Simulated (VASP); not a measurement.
Wanted: the native input for a VASP 6.6.1 run.

| Quantity | Value |
| --- | --- |
| Task | single point |
| Functional | PBE |
| Dispersion | D3(BJ) |
| Potentials or basis | VASP PAW PBE potentials, release 64 (C, Cl, H) |
| Cutoff | 520 eV |
| k mesh | 6 × 6 × 1 |
| Occupations | gaussian, width 0.1 eV |
| Spin | no spin polarisation |
| Dipole correction | yes |
| Further INCAR settings | ALGO = Normal; EDIFF = 1e-06; NBANDS = 31; NELMDL = -8 |

The structure of HC8Cl lies in POSCAR:

```
HC8Cl
1.0
    4.9314011751      0.0000000000      0.0000000000
   -2.4657005876      4.2707186939      0.0000000000
    0.0000000000      0.0000000000     18.0000000000
C Cl H
8 1 1
Direct
    0.1666666667      0.3333333333      0.2222222222
    0.1666666667      0.8333333333      0.2222222222
    0.6666666667      0.3333333333      0.2222222222
    0.6666666667      0.8333333333      0.2222222222
    0.3333333333      0.1666666667      0.2222222222
    0.3333333333      0.6666666667      0.2222222222
    0.8333333333      0.1666666667      0.2222222222
    0.8333333333      0.6666666667      0.2222222222
    0.0358721973      0.3333333333      0.3200000000
    0.2974611360      0.3333333333      0.3200000000
```

These files were run (other wordings do the same):

INCAR

```
ALGO = Normal
DIPOL = 0.5 0.5 0.242
EDIFF = 1E-6
ENCUT = 520
GGA = PE
GGA_COMPAT = F
IDIPOL = 3
ISIF = 2
ISMEAR = 0
IVDW = 12
LASPH = T
LCHARG = T
LDIPOL = T
LELF = T
LREAL = F
LVACPOTAV = T
LVHAR = T
LWAVE = F
NBANDS = 31
NELM = 120
NELMDL = -8
PREC = Accurate
SIGMA = 0.1
```

KPOINTS

```
k-points
0
Gamma
  6 6 1
```

Potentials or basis: VASP PAW PBE potentials, release 64 (C, Cl, H).

Command:

```bash
$ cat potpaw_PBE.64/C/POTCAR potpaw_PBE.64/Cl/POTCAR potpaw_PBE.64/H/POTCAR > POTCAR
$ mpirun -np 1 vasp_std > vasp.out
```

Results of the run:

The largest force is 12.843 eV/Å and the band gap on the k mesh is 0.28 eV. The dispersion energy per atom is -0.096 eV.

It took 15 min on 1 thread of Intel Xeon 8259CL (shared host), peak memory 0.63 GiB.
